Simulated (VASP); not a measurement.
# Dy2H (Fd-3m) in VASP: relaxation of cell and atoms with PBE

Aim: the relaxation of cell and atoms of Dy2H with PBE.

All numbers are computed with VASP 6.6.1; they aren't measurements. Logs are shortened: lines on timing, memory, paths and dates and some standing lists are left out, and cuts for length are marked.

## 1. The cell of the first run

Symmetry: Fd-3m, No. 227, cubic system. Conventional cell: a = 7.744 Å, b = 7.744 Å, c = 7.744 Å, α = 90.00°, β = 90.00°, γ = 90.00°. Within 3.6 Å of Dy (site symmetry -3m) lie 6 Dy at 2.74 Å and 6 H at 3.21 Å. Within 4.2 Å of H (site symmetry -43m) lie 12 Dy at 3.21 Å and 4 H at 3.35 Å.

The cell was generated, and may not be a known phase.

## 2. Relaxation of cell and atoms, PBE

The input, INCAR:

```
SYSTEM = Dy2H
PREC = Accurate ; ENCUT = 500
EDIFF = 1E-7 ; ISMEAR = 0
SIGMA = 0.2 ; LREAL = .False.
LASPH = .True. ; NELM = 200
ALGO = Normal ; ISIF = 3
LWAVE = .False. ; LCHARG = .False.
GGA = PE ; IBRION = 2
NSW = 36 ; EDIFFG = -0.08
GGA_COMPAT = .False. ; NELMIN = 4
LMAXMIX = 6
```

The input, KPOINTS:

```
Automatic mesh
0
Gamma
  4 4 4
  0 0 0
```

The input, POSCAR:

```
Dy2H
1.0
    0.0000000000      3.8721134800      3.8721134800
    3.8721134800      0.0000000000      3.8721134800
    3.8721134800      3.8721134800      0.0000000000
Dy H
4 2
Direct
    0.1250000000      0.1250000000      0.1250000000
    0.6250000000      0.1250000000      0.1250000000
    0.1250000000      0.1250000000      0.6250000000
    0.1250000000      0.6250000000      0.1250000000
    0.5000000000      0.5000000000      0.5000000000
    0.7500000000      0.7500000000      0.7500000000
```

Potentials or basis: VASP PAW PBE potentials, release 64 (Dy_3, H), 4f in core.

Started as:

```sh
> cat potpaw_PBE.64/Dy_3/POTCAR potpaw_PBE.64/H/POTCAR > POTCAR
> mpirun -np 1 vasp_std > vasp.out
```

OUTCAR:

```text
SYSTEM = Dy2H
   PREC = Accurate
   ENCUT = 500
   EDIFF = 1E-7
   ISMEAR = 0
   LREAL = .False.
   LASPH = .True.
   NELM = 200
   ISIF = 3
   GGA = PE
   IBRION = 2
   NSW = 36
   EDIFFG = -0.08
   NELMIN = 4

 ion  position               nearest neighbor table
   1  0.125  0.125  0.125-   2 2.74   3 2.74   4 2.74   3 2.74   4 2.74   2 2.74
   2  0.625  0.125  0.125-   1 2.74   3 2.74   4 2.74   1 2.74   3 2.74   4 2.74
   3  0.125  0.125  0.625-   1 2.74   1 2.74   2 2.74   4 2.74   4 2.74   2 2.74
   4  0.125  0.625  0.125-   1 2.74   3 2.74   1 2.74   2 2.74   3 2.74   2 2.74
   5  0.500  0.500  0.500-
   6  0.750  0.750  0.750-

  LATTYP: Found a face centered cubic cell.
 ALAT       =     7.7442269600

  Lattice vectors:

 A1 = (   0.0000000000,   3.8721134800,   3.8721134800)
 A2 = (   3.8721134800,   0.0000000000,   3.8721134800)
 A3 = (   3.8721134800,   3.8721134800,   0.0000000000)

Analysis of symmetry for initial positions (statically):
=====================================================================
 Subroutine PRICEL returns:
 Original cell was already a primitive cell.

 Routine SETGRP: Setting up the symmetry group for a
 face centered cubic supercell.

 Subroutine GETGRP returns: Found 48 space group operations
 (whereof 24 operations were pure point group operations)
 out of a pool of 48 trial point group operations.

The static configuration has the point symmetry T_d .
 The point group associated with its full space group is O_h .

Analysis of symmetry for dynamics (positions and initial velocities):
=====================================================================
 Subroutine PRICEL returns:
 Original cell was already a primitive cell.

 Routine SETGRP: Setting up the symmetry group for a
 face centered cubic supercell.

 Subroutine GETGRP returns: Found 48 space group operations
 (whereof 24 operations were pure point group operations)
 out of a pool of 48 trial point group operations.

The dynamic configuration has the point symmetry T_d .
 The point group associated with its full space group is O_h .

 Subroutine INISYM returns: Found 48 space group operations
 (whereof 24 operations are pure point group operations),
 and found     1 'primitive' translations

----------------------------------------------------------------------------------------

                                     Primitive cell

  volume of cell :     116.1112

  direct lattice vectors                    reciprocal lattice vectors
     0.000000000  3.872113480  3.872113480    -0.129128447  0.129128447  0.129128447
     3.872113480  0.000000000  3.872113480     0.129128447 -0.129128447  0.129128447
     3.872113480  3.872113480  0.000000000     0.129128447  0.129128447 -0.129128447

  length of vectors
     5.475995398  5.475995398  5.475995398     0.223657031  0.223657031  0.223657031

  position of ions in fractional coordinates (direct lattice)
     0.125000000  0.125000000  0.125000000
     0.625000000  0.125000000  0.125000000
     0.125000000  0.125000000  0.625000000
     0.125000000  0.625000000  0.125000000
     0.500000000  0.500000000  0.500000000
     0.750000000  0.750000000  0.750000000

  ion indices of the primitive-cell ions
   primitive index   ion index
                 1           1
                 2           2
                 3           3
                 4           4
                 5           5
                 6           6

----------------------------------------------------------------------------------------

 KPOINTS: Automatic mesh

Automatic generation of k-mesh.
 Grid dimensions read from file:
 generate k-points for:    4    4    4

 Generating k-lattice:

  Cartesian coordinates                     Fractional coordinates (reciprocal lattice)
    -0.032282112  0.032282112  0.032282112     0.250000000  0.000000000  0.000000000
     0.032282112 -0.032282112  0.032282112     0.000000000  0.250000000  0.000000000
     0.032282112  0.032282112 -0.032282112     0.000000000  0.000000000  0.250000000

  Length of vectors
     0.055914258  0.055914258  0.055914258

  Shift w.r.t. Gamma in fractional coordinates (k-lattice)
     0.000000000  0.000000000  0.000000000

 Subroutine IBZKPT returns following result:
 ===========================================

 Found      8 irreducible k-points:

 Following reciprocal coordinates:
            Coordinates               Weight
  0.000000  0.000000  0.000000      1.000000
  0.250000  0.000000  0.000000      8.000000
  0.500000  0.000000  0.000000      4.000000
  0.250000  0.250000  0.000000      6.000000
  0.500000  0.250000  0.000000     24.000000
 -0.250000  0.250000  0.000000     12.000000
  0.500000  0.500000  0.000000      3.000000
 -0.250000  0.500000  0.250000      6.000000
   k-points           NKPTS =      8   k-points in BZ     NKDIM =      8   number of bands    NBANDS=     23
   number of dos      NEDOS =    301   number of ions     NIONS =      6
   total plane-waves  NPLWV =  64000
   dimension x,y,z NGX =    40 NGY =   40 NGZ =   40
   dimension x,y,z NGXF=    80 NGYF=   80 NGZF=   80
   ions per type =               4   2
   NGX,Y,Z   is equivalent  to a cutoff of  12.14, 12.14, 12.14 a.u.
   NGXF,Y,Z  is equivalent  to a cutoff of  24.29, 24.29, 24.29 a.u.
 SYSTEM =  Dy2H
   PREC   = accura    normal or accurate (medium, high low for compatibility)
   ISTART =      0    job   : 0-new  1-cont  2-samecut
   ICHARG =      2    charge: 1-file 2-atom 10-const
   ISPIN  =      1    spin polarized calculation?
   LNONCOLLINEAR =      F non collinear calculations
   LSORBIT =      F    spin-orbit coupling
   LASPH  =      T    aspherical Exc in radial PAW
   ENCUT  =  500.0 eV  36.75 Ry    6.06 a.u.   9.98  9.98  9.98*2*pi/ulx,y,z
   NELM   =    200;   NELMIN=  4; NELMDL= -5     # of ELM steps
   EDIFF  = 0.1E-06   stopping-criterion for ELM
   LREAL  =      F    real-space projection
   EDIFFG = -.8E-01   stopping-criterion for IOM
   NSW    =     36    number of steps for IOM
   IBRION =      2    ionic relax: 0-MD 1-quasi-New 2-CG
   NFREE  =      1    steps in history (QN), initial steepest desc. (CG)
   ISIF   =      3    stress and relaxation
   ISYM   =      2    0-nonsym 1-usesym 2-fastsym
   POTIM  = 0.5000    time-step for ionic-motion
   TEBEG  =    0.0;   TEEND  =   0.0 temperature during run
   PSTRESS=    0.0 pullay stress
   NELECT =      38.0000    total number of electrons
   NUPDOWN=      -1.0000    fix difference up-down
   EMIN   =  10.00;   EMAX   =-10.00  energy-range for DOS
   EFERMI =   0.00;   METHOD = LEGACY
   ISMEAR =     0;   SIGMA  =   0.20  broadening in eV -4-tet -1-fermi 0-gaus
   EFERMI_NEDOS =   21; number of points for ismear=-14 and -15
   IALGO  =     38    algorithm
   IMIX   =      4    mixing-type and parameters
     AMIX     =   0.40;   BMIX     =  1.00
     AMIX_MAG =   1.60;   BMIX_MAG =  1.00
  volume/ion in A,a.u.               =      19.35       130.59
  Fermi-wavevector in a.u.,A,eV,Ry     =   1.128179  2.131949 17.317326  1.272788
  Thomas-Fermi vector in A             =   2.264868
   LORBIT       =      0    0 simple, 1 ext, 2 COOP (PROOUT), +10 PAW based schemes
   GGA     = PE    functional components
   LHFCALC =     F    Hartree Fock is set to
   AEXX    =    0.0000 exact exchange contribution
   IVDW    =     0    specifies the selected vdW correction
   LEPSILON=     F    determine dielectric tensor
   LRPA    =     F    only Hartree local field effects (RPA)
 conjugate gradient relaxation of ions
 non-spin polarized calculation
 Gauss-broadening in eV      SIGMA  =   0.20
  energy-cutoff  :      500.00
  volume of cell :      116.11
 maximum number of plane-waves:      2996
   NGX = 19   NGY = 19   NGZ = 19

--------------------------------------- Ionic step        1  -------------------------------------------

 number of electron      38.0000001 magnetization

 Free energy of the ion-electron system (eV)
  ---------------------------------------------------
  ext. energy  EPLUGINS =         0.00000000
  ---------------------------------------------------
  free energy    TOTEN  =       -13.66709431 eV

  energy without entropy =      -13.53489694  energy(sigma->0) =      -13.60099563

 E-fermi :   3.4226     XC(G=0): -10.1542

 val. band max:        3.3044536381   @ k =   0.5000   0.5000   0.0000
 cond. band min:       3.4235740365   @ k =   0.5000   0.2500   0.0000
 fundamental gap:      0.1191203984
 Fermi energy:         3.4225919312

 k-point     1 :       0.0000    0.0000    0.0000
  band No.  band energies     occupation
      1     -22.5781      2.00000
      2     -20.7965      2.00000
      3     -20.7965      2.00000
      4     -20.7965      2.00000
      5     -20.1764      2.00000
      6     -20.1764      2.00000
[... 15 lines left out ...]
     22       3.2769      1.69704
     23       3.2769      1.69704

 k-point     2 :       0.2500    0.0000    0.0000
  band No.  band energies     occupation
      1     -22.2519      2.00000
      2     -20.6736      2.00000
      3     -20.6435      2.00000
      4     -20.6435      2.00000
      5     -20.0668      2.00000
      6     -20.0668      2.00000
[... 15 lines left out ...]
     22       3.8613      0.00192
     23       3.8613      0.00192
[... 287 lines left out ...]
 VOLUME and BASIS-vectors are now :
 -----------------------------------------------------------------------------
  energy-cutoff  :      500.00
  volume of cell :      211.27
      direct lattice vectors                 reciprocal lattice vectors
     0.000000000  4.727152091  4.727152091    -0.105771930  0.105771930  0.105771930
     4.727152091  0.000000000  4.727152091     0.105771930 -0.105771930  0.105771930
     4.727152091  4.727152091  0.000000000     0.105771930  0.105771930 -0.105771930

 POSITION                                       TOTAL-FORCE (eV/Angst)
 -----------------------------------------------------------------------------------
      1.18179      1.18179      1.18179        -0.000000      0.000000     -0.000000
      1.18179      3.54536      3.54536        -0.000000      0.000000     -0.000000
      3.54536      3.54536      1.18179        -0.000000      0.000000     -0.000000
      3.54536      1.18179      3.54536        -0.000000      0.000000     -0.000000
      4.72715      4.72715      4.72715         0.000000      0.000000      0.000000
      7.09073      7.09073      7.09073        -0.000000     -0.000000     -0.000000
 -----------------------------------------------------------------------------------
    total drift:                                0.000000     -0.000000      0.000000

  FREE ENERGIE OF THE ION-ELECTRON SYSTEM (eV)
  ---------------------------------------------------
  free  energy   TOTEN  =       -16.7196159354 eV

  energy  without entropy=      -16.4845964677  energy(sigma->0) =      -16.60210620

--------------------------------------- Ionic step        5  -------------------------------------------

 number of electron      37.9999998 magnetization

 Free energy of the ion-electron system (eV)
  ---------------------------------------------------
  ext. energy  EPLUGINS =         0.00000000
  ---------------------------------------------------
  free energy    TOTEN  =       -16.84985754 eV

  energy without entropy =      -16.63804936  energy(sigma->0) =      -16.74395345

 E-fermi :   1.2448     XC(G=0):  -8.2492

 val. band max:        1.2143742094   @ k =  -0.2500   0.5000   0.2500
 cond. band min:       1.2615210824   @ k =   0.2500   0.2500   0.0000
 fundamental gap:      0.0471468731
 Fermi energy:         1.2447681095

 k-point     1 :       0.0000    0.0000    0.0000
  band No.  band energies     occupation
      1     -23.2380      2.00000
      2     -22.8795      2.00000
      3     -22.8795      2.00000
      4     -22.8795      2.00000
      5     -22.7593      2.00000
      6     -22.7593      2.00000
[... 15 lines left out ...]
     22       1.3430      0.48728
     23       1.3430      0.48728

 k-point     2 :       0.2500    0.0000    0.0000
  band No.  band energies     occupation
      1     -23.1375      2.00000
      2     -22.8402      2.00000
      3     -22.8402      2.00000
      4     -22.8342      2.00000
      5     -22.7220      2.00000
      6     -22.7220      2.00000
[... 15 lines left out ...]
     22       1.5723      0.02057
     23       1.5723      0.02057
[... 159 lines left out ...]
  FORCE on cell =-STRESS in cart. coord.  units (eV):
  Direction    XX          YY          ZZ          XY          YZ          ZX
  --------------------------------------------------------------------------------------
  -------------------------------------------------------------------------------------
  Total       -0.1868682     -0.1868682     -0.1868682      0.0000000      0.0000000     -0.0000000
  in kB       -1.5815002     -1.5815002     -1.5815002      0.0000000      0.0000000     -0.0000000
  external PRESSURE =      -1.5815002 kB  Pullay stress =       0.0000000 kB

 VOLUME and BASIS-vectors are now :
 -----------------------------------------------------------------------------
  energy-cutoff  :      500.00
  volume of cell :      189.31
      direct lattice vectors                 reciprocal lattice vectors
     0.000000000  4.557383381  4.557383381    -0.109712078  0.109712078  0.109712078
     4.557383381  0.000000000  4.557383381     0.109712078 -0.109712078  0.109712078
     4.557383381  4.557383381  0.000000000     0.109712078  0.109712078 -0.109712078

 POSITION                                       TOTAL-FORCE (eV/Angst)
 -----------------------------------------------------------------------------------
      1.13935      1.13935      1.13935        -0.000000     -0.000000      0.000000
      1.13935      3.41804      3.41804        -0.000000     -0.000000      0.000000
      3.41804      3.41804      1.13935        -0.000000     -0.000000      0.000000
      3.41804      1.13935      3.41804        -0.000000     -0.000000      0.000000
      4.55738      4.55738      4.55738        -0.000000     -0.000000     -0.000000
      6.83608      6.83608      6.83608         0.000000      0.000000      0.000000
 -----------------------------------------------------------------------------------
    total drift:                                0.000000     -0.000000      0.000000

  FREE ENERGIE OF THE ION-ELECTRON SYSTEM (eV)
  ---------------------------------------------------
  free  energy   TOTEN  =       -16.8498575448 eV

  energy  without entropy=      -16.6380493601  energy(sigma->0) =      -16.74395345

 reached required accuracy - stopping structural energy minimisation
```

It took 3.6 min on 1 thread of Intel Xeon Platinum 8259CL at 2.50GHz (Skylake/Cascade Lake), shared host; peak memory 0.25 GiB.

Results:

```yaml
Free_energy: -16.8499 eV
Relaxed_volume: 31.55 Å³/atom
Relaxed_cell: a = 6.445 Å, b = 6.445 Å, c = 6.445 Å, α = 60.00°, β = 60.00°, γ = 60.00°
Space_group_after_relaxing_to_0.1_Å: Fd-3m (No. 227)
Energy_gained_by_relaxing: 530.5 meV/atom
Ionic_steps: 5
Pressure_after_relaxing: -0.2 GPa
Band_gap_on_the_k_mesh: zero (bands 19 and 20 overlap by 0.73 eV)
```

Step by step:
```tsv
step	energy change (eV)	largest force (eV/Å)	pressure (GPa)	volume (Å³)
1	0.0000	0.0000	20.62	116.11
2	-2.9638	0.0000	3.20	163.20
3	-3.1554	0.0000	1.01	178.31
4	-3.0525	0.0000	-1.60	211.27
5	-3.1828	0.0000	-0.16	189.31
```

Final structure:
```cif
data_structure
_symmetry_space_group_name_H-M 'P 1'
_symmetry_Int_Tables_number 1
_cell_length_a 6.4451
_cell_length_b 6.4451
_cell_length_c 6.4451
_cell_angle_alpha 60.000
_cell_angle_beta 60.000
_cell_angle_gamma 60.000
_cell_volume 189.31
loop_
_atom_site_label
_atom_site_type_symbol
_atom_site_fract_x
_atom_site_fract_y
_atom_site_fract_z
_atom_site_occupancy
Dy1 Dy 0.12500 0.12500 0.12500 1
Dy2 Dy 0.62500 0.12500 0.12500 1
Dy3 Dy 0.12500 0.12500 0.62500 1
Dy4 Dy 0.12500 0.62500 0.12500 1
H1 H 0.50000 0.50000 0.50000 1
H2 H 0.75000 0.75000 0.75000 1
```

Caveat: the volume moved by over 15 % at a fixed basis, so the end points are rough; the highest band is partly filled, so the run has too few bands; spin-orbit coupling is left out, which moves the levels of the heavy elements; the 4f electrons are frozen in the core, so they carry no moment and show no levels.

The gap in the log of VASP goes by the Fermi energy; the results here count the filled bands.